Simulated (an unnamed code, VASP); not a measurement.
# CaAu5: VASP beside the unnamed code

File POSCAR:

```
CaAu5
1.0
    0.0000000000      3.8735000000      3.8735000000
    3.8735000000      0.0000000000      3.8735000000
    3.8735000000      3.8735000000      0.0000000000
Ca Au
1 5
Direct
    0.0000000000      0.0000000000      0.0000000000
    0.7500000000      0.7500000000      0.7500000000
    0.3750000000      0.8750000000      0.3750000000
    0.3750000000      0.3750000000      0.8750000000
    0.3750000000      0.3750000000      0.3750000000
    0.8750000000      0.3750000000      0.3750000000
```

The input INCAR.step1:

```
PREC = Accurate ; ENCUT = 550
ISMEAR = 0 ; SIGMA = 0.1
LREAL = F ; LASPH = T
NELM = 120 ; NBANDS = 42
GGA = PE ; ALGO = Normal
EDIFF = 1E-5 ; LWAVE = T
LCHARG = F ; GGA_COMPAT = F
```

Contents of INCAR.step2:

```
PREC = Accurate ; ENCUT = 550
EDIFF = 1E-6 ; ISMEAR = 0
SIGMA = 0.1 ; LREAL = F
LASPH = T ; NELM = 120
ALGO = Normal ; ISIF = 2
LWAVE = F ; LCHARG = F
METAGGA = R2SCAN ; LMIXTAU = T
NBANDS = 42 ; ISTART = 1
GGA_COMPAT = F
```

File KPOINTS:

```
regular mesh
0
Gamma
  4 4 4
```

Input for the unnamed code:

```yaml
crystal:
  lattice:
    - [0.0, 3.8735, 3.8735]
    - [3.8735, 0.0, 3.8735]
    - [3.8735, 3.8735, 0.0]
  atoms:
    - { symbol: Ca, position: [0.0, 0.0, 0.0] }
    - { symbol: Au, position: [0.75, 0.75, 0.75] }
    - { symbol: Au, position: [0.375, 0.875, 0.375] }
    - { symbol: Au, position: [0.375, 0.375, 0.875] }
    - { symbol: Au, position: [0.375, 0.375, 0.375] }
    - { symbol: Au, position: [0.875, 0.375, 0.375] }
basis:
  ecutwfc: 500
kpoints:
  mp_grid: { grid: [4, 4, 4] }
hamiltonian:
  xc: r2scan
scf:
  occupations: { method: gaussian, width: 0.1 }
output:
  forces: true
  stress: true
  eigenvalues: true
```

Alike in both runs: task single point; functional r2SCAN; k mesh 4 × 4 × 4; occupations gaussian, width 0.1 eV; no spin polarisation.

|  | VASP | unnamed code |
| --- | --- | --- |
| version | VASP 6.6.1 | unnamed code |
| potentials or method | VASP PAW PBE potentials, release 64 (Ca_sv, Au) | scalar-relativistic, plane waves, PAW |
| plane-wave cutoff (eV) | 550 | 500 |
| valence electrons in the cell | 65 | 105 |

The unnamed code gave:

| Item | Value |
| --- | --- |
| gap on the k mesh at the Fermi level (eV) | none |
| pressure (GPa) | 2.1 |

Q: Estimate VASP's values.

A: gap on the k mesh at the Fermi level (eV): none; pressure (GPa): 2.4.

VASP's potentials were made for PBE, not for r2SCAN. A gap of «none» marks a metal or a gap that the smearing closes. VASP's potentials hold 65 valence electrons a cell and the unnamed code's 105, so a difference there can come from the potentials and not from the codes.

Spin-orbit coupling is off throughout.

How long it took:

|  | VASP | unnamed code |
| --- | --- | --- |
| wall time | not given | 7.6 s |
| run on | 1 core | 1 thread |
| processor | AMD EPYC 7R13 (Zen 3) | Intel Xeon Platinum 8488C (Sapphire Rapids) |
| launch command | `mpirun -np 1 vasp_std > vasp.out` | `dft run input.yaml --threads 1 --pin off --max-ram 2560MiB --backend cpu --events-out ev --progress --plain --runs-dir out` |

Each time is that of a single run on a shared host, so it is rough. A run may also have computed things that aren't shown. The unnamed code was a development build.
